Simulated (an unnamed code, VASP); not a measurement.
**Al: VASP beside the unnamed code**

```xyz
5
Lattice="2.8394 0.0000 0.0000 0.0000 2.8394 0.0000 0.0000 0.0000 24.0312" Properties=species:S:1:pos:R:3 pbc="T T T"
Al    0.0000    0.0000    8.0000
Al    1.4197    1.4197   10.0078
Al    0.0000    0.0000   12.0156
Al    1.4197    1.4197   14.0234
Al    0.0000    0.0000   16.0312
```

Alike in both runs: task single point; functional PBEsol; k mesh 14 × 14 × 1; occupations fermi-dirac, width 0.08 eV; no spin polarisation.

|  | VASP | unnamed code |
| --- | --- | --- |
| version | VASP 6.6.1 | unnamed code |
| potentials or method | VASP PAW PBE potentials, release 64 (Al) | PAW with the unnamed code's default frozen-core files, scalar-relativistic |
| plane-wave cutoff (eV) | 520 | 420 |
| valence electrons in the cell | 15 | 15 |

The unnamed code gave:

- rms of the force components (eV/Å): 0.028

Which values does VASP return?

rms of the force components (eV/Å): 0.029.

VASP's potentials were made for PBE, not for PBEsol. Atom by atom the forces differ by 0.001 eV/Å (rms over components).

Run times:

|  | VASP | unnamed code |
| --- | --- | --- |
| wall time | not given | 5.3 s |
| run on | 1 core | 2 threads |
| processor | Intel Xeon 6975P-C (Granite Rapids) | Arm Neoverse V2 |
| launch command | `mpirun -np 1 vasp_std > vasp.out` | `dft run input.yaml --threads 2 --pin off --max-ram 4096MiB --backend cpu --events-out ev --progress --plain --runs-dir out` |

Each run was timed once on a host shared with other jobs, which can slow it. A run may also have computed things that aren't shown. The unnamed code was a development build. These times show the scale of the cost.
